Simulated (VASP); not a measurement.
Input of a VASP 6.6.1 run:

The input POSCAR:

```
Hf7MgO15
1.0
   -3.6047748000      3.6047748000      5.2647067900
    3.6047748000     -3.6047748000      5.2647067900
    3.6047748000      3.6047748000     -5.2647067900
Hf Mg O
7 1 15
Direct
    0.0179837400      0.0057350300      0.5299662600
    0.0189939100      0.5233740700     -0.0145042900
    0.5298214400      0.0293646200      0.0034116600
   -0.0385512800     -0.0357771600     -0.0476168800
    0.0473817400      0.5424130200      0.5319192100
    0.5634095600      0.0354616100      0.5448268600
    0.4858641000      0.4859214600     -0.0133320700
    0.5219202500      0.5326007200      0.5325916500
    0.1124382100      0.3602683000      0.7164889600
   -0.0172056900      0.8737230600      0.1856385600
    0.6206639500      0.8679805600      0.7187337200
    0.3668364200      0.1152999700      0.6956452600
    0.4731532800      0.3449621700      0.1733200300
    0.8634009500      0.2227887200      0.1870476700
    0.8815939200      0.6266519400      0.7196308900
    0.1485929100      0.5708456000      0.3304040100
    0.1666472200      0.9278361500      0.8144681000
    0.6382474100      0.3946242000      0.7642094800
    0.6665851400      1.0614223700      0.3387671800
    0.3391300700     -0.2637928100      0.1817671200
    0.4000597900      0.6625875100      0.8038515500
    0.9114295400      0.1628090400      0.8081917900
    0.7911245500      0.6985530800      0.3411201800
```

Contents of INCAR.step1:

```
PREC = Accurate
ENCUT = 520
EDIFF = 1E-5
ISMEAR = -1
SIGMA = 0.01
LREAL = F
LASPH = T
NELM = 120
ALGO = Normal
ISIF = 2
LWAVE = T
LCHARG = F
GGA = PE
NBANDS = 98
GGA_COMPAT = F
```

INCAR.step2

```
PREC = Accurate
ENCUT = 520
EDIFF = 1E-6
ISMEAR = -1
SIGMA = 0.01
LREAL = F
LASPH = T
NELM = 120
ALGO = Normal
ISIF = 2
LWAVE = F
LCHARG = F
GGA = PE
LHFCALC = T
AEXX = 0.25
PRECFOCK = Fast
ISTART = 1
NBANDS = 98
GGA_COMPAT = F
```

File KPOINTS:

```
regular mesh
0
Gamma
  1 1 1
```

Potentials or basis: VASP PAW PBE potentials, release 64 (Hf_pv, Mg, O).

Run with:

```console
$ cat potpaw_PBE.64/Hf_pv/POTCAR potpaw_PBE.64/Mg/POTCAR potpaw_PBE.64/O/POTCAR > POTCAR
$ cp INCAR.step1 INCAR
$ mpirun -np 1 vasp_gam > vasp.out
$ cp INCAR.step2 INCAR
$ mpirun -np 1 vasp_gam > vasp.out
```

Task: Predict the pressure.

Result: -11.1 GPa.

Task: Predict the largest force.

Result: 0.606 eV/Å.

Stress tensor (GPa, compression positive):
```
-13.23  -2.78   1.64
 -2.78  -8.17   0.49
  1.64   0.49 -12.03
```

Caveat: the k points lie up to 1.06 Å⁻¹ apart, too coarse for converged energies, forces and pressures; the PAW data sets were made with another functional, which shifts forces and pressure a little.

Timing: the PBE0 single point behind this (23 atoms in its input) took 4.4 min on one MPI rank of Intel Xeon 8481C. The host was shared with other jobs, which can slow a run.
